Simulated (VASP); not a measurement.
TaS2 (n.b), 3 atoms in the cell. The cell holds a slab with vacuum, 3 atoms: a = 3.284 Å, b = 3.284 Å, c = 25.080 Å, α = 90.00°, β = 90.00°, γ = 120.00°. 

| Property | Result |
| --- | --- |
| Program | VASP 6.6.1 |
| Task | single point |
| Functional | PBEsol |
| Potentials or basis | VASP PAW PBE potentials, release 64 (S, Ta_pv) |
| Cutoff | 400 eV |
| k mesh | 12 × 12 × 1 |
| Occupations | gaussian, width 0.04 eV |
| Spin | no spin polarisation |
| Dipole correction | yes |
| Further INCAR settings | ALGO = Normal; EDIFF = 1e-06; NBANDS = 18; NELMDL = -8 |

Potentials or basis: VASP PAW PBE potentials, release 64 (S, Ta_pv).

Command:

```console
$ cat potpaw_PBE.64/S/POTCAR potpaw_PBE.64/Ta_pv/POTCAR > POTCAR
$ mpirun -np 1 vasp_std > vasp.out
```

Hardware: 1 thread of Intel(R) Xeon(R) 6975P-C (Granite Rapids), with other jobs on the host.

Task: Estimate the wall time of this run.

Result: Run time: 42 s on 1 thread of Intel(R) Xeon(R) 6975P-C (Granite Rapids), on a shared host, peak memory 0.3 GiB. Counts: scf iterations 25, k points 19.
